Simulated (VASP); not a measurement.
Here is a VASP 6.6.1 calculation.

File INCAR:

```
PREC = Accurate
ENCUT = 520
EDIFF = 1E-7
ISMEAR = 0
SIGMA = 0.05
LREAL = Auto
LASPH = T
NELM = 60
ALGO = Normal
ISIF = 2
LWAVE = F
LCHARG = F
IBRION = 2
NSW = 80
EDIFFG = -0.03
KPAR = 4
```

Contents of KPOINTS:

```
Automatic mesh
0
Gamma
  3 3 3
```

The input POSCAR:

```
W16F
1.0
    6.3200000000      0.0000000000      0.0000000000
    0.0000000000      6.3200000000      0.0000000000
    0.0000000000      0.0000000000      6.3200000000
W F
16 1
Direct
    0.0000000000      0.0000000000      0.0000000000
    0.5000000000      0.0000000000      0.0000000000
    0.0000000000      0.5000000000      0.0000000000
    0.0000000000      0.0000000000      0.5000000000
    0.2500000000      0.2500000000      0.2500000000
    0.5000000000      0.5000000000      0.0000000000
    0.5000000000      0.0000000000      0.5000000000
    0.7500000000      0.2500000000      0.2500000000
    0.0000000000      0.5000000000      0.5000000000
    0.2500000000      0.7500000000      0.2500000000
    0.2500000000      0.2500000000      0.7500000000
    0.5000000000      0.5000000000      0.5000000000
    0.7500000000      0.7500000000      0.2500000000
    0.7500000000      0.2500000000      0.7500000000
    0.2500000000      0.7500000000      0.7500000000
    0.7500000000      0.7500000000      0.7500000000
    0.2456951600      0.0042922900     -0.1366507200
```

Potentials or basis: VASP PAW LDA potentials, release 64 (W_sv, F).

Run with:

```bash
$ cat potpaw_LDA.64/W_sv/POTCAR potpaw_LDA.64/F/POTCAR > POTCAR
$ mpirun -np 4 vasp_std > vasp.out
```

Task: What does it give for the band gap on the k mesh?

Result: Zero (an odd number of electrons rules out a gap without spin polarisation).

Task: Estimate the energy gained by relaxing.

Result: 274.4 meV/atom.

The path:
```csv
step,energy change (eV),largest force (eV/Å),pressure (GPa)
1,0.0000,14.9706,14.32
2,7.1406,28.8211,34.14
3,-4.3165,3.0210,8.80
4,-4.3805,2.1413,8.48
5,-4.3894,1.7522,8.37
6,-4.5583,1.9371,7.97
7,-4.6207,0.7274,7.86
8,-4.6506,0.2817,7.74
9,-4.6518,0.2394,7.75
10,-4.6601,0.1631,7.79
11,-4.6611,0.2177,7.81
12,-4.6640,0.1033,7.78
13,-4.6640,0.0959,7.78
14,-4.6645,0.0458,7.76
15,-4.6645,0.0336,7.77
16,-4.6646,0.0211,7.77
```

Caveat: spin-orbit coupling is left out, which moves the levels of the heavy elements.

Run time: the LDA relaxation behind this (17 atoms in its input) needed 41 min (wall time) on 4 MPI ranks of Intel Xeon Platinum 8124M (Skylake/Cascade Lake). The host was shared with other jobs.
